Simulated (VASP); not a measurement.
Set up this calculation in VASP 6.6.1, as the native input.

```yaml
Task: single point
Functional: PBE
Potentials_or_basis: VASP PAW PBE potentials, release 64 (Si, B)
Cutoff: 500 eV
k_mesh: 4 × 4 × 4
Occupations: gaussian, width 0.2 eV
Spin: no spin polarisation
Dipole_correction: no
Further_INCAR_settings: ALGO = Normal; EDIFF = 1e-06; NBANDS = 20
```

The structure of SiB6 lies in POSCAR:

```
SiB6
1.0
   -2.7945562572      2.7945562572      2.7945562572
    2.7945562572     -2.7945562572      2.7945562572
    2.7945562572      2.7945562572     -2.7945562572
Si B
1 6
Direct
    0.0000000000      0.0000000000      0.0000000000
    0.0000000000      0.3598776810      0.3598776810
    0.0000000000      0.6401223190      0.6401223190
    0.3598776810      0.0000000000      0.3598776810
    0.6401223190      0.0000000000      0.6401223190
    0.3598776810      0.3598776810      0.0000000000
    0.6401223190      0.6401223190      0.0000000000
```

These files were run (other wordings do the same):

INCAR

```
PREC     = Accurate       # precision mode
ENCUT    = 500            # plane-wave cutoff, eV
EDIFF    = 1E-6           # SCF threshold, eV
ISMEAR   = 0              # smearing method
SIGMA    = 0.2            # smearing width, eV
LREAL    = False          # projectors in reciprocal space
LASPH    = True           # aspherical terms in the spheres
NELM     = 120            # most SCF steps
ALGO     = Normal         # electronic algorithm
ISIF     = 2              # what is computed and relaxed
LWAVE    = False          # write WAVECAR
LCHARG   = False          # write CHGCAR
GGA      = PE             # functional
NBANDS   = 20             # bands
GGA_COMPAT= False
```

KPOINTS

```
regular mesh
0
Gamma
  4 4 4
```

Potentials or basis: VASP PAW PBE potentials, release 64 (Si, B).

Launch:

```bash
$ cat potpaw_PBE.64/Si/POTCAR potpaw_PBE.64/B/POTCAR > POTCAR
$ mpirun -np 1 vasp_std > vasp.out
```

It gave:

```
Pressure               : 0.1 GPa
Largest force          : 0.030 eV/Å
Band gap on the k mesh : zero (band 11 reaches 3.94 eV, above the bottom of band 12 at 2.28 eV)
```

Caveat: the k points lie up to 0.40 Å⁻¹ apart.

It took 24 s on 1 thread of Intel Xeon 8259CL, on a shared host, peak memory 0.19 GiB.
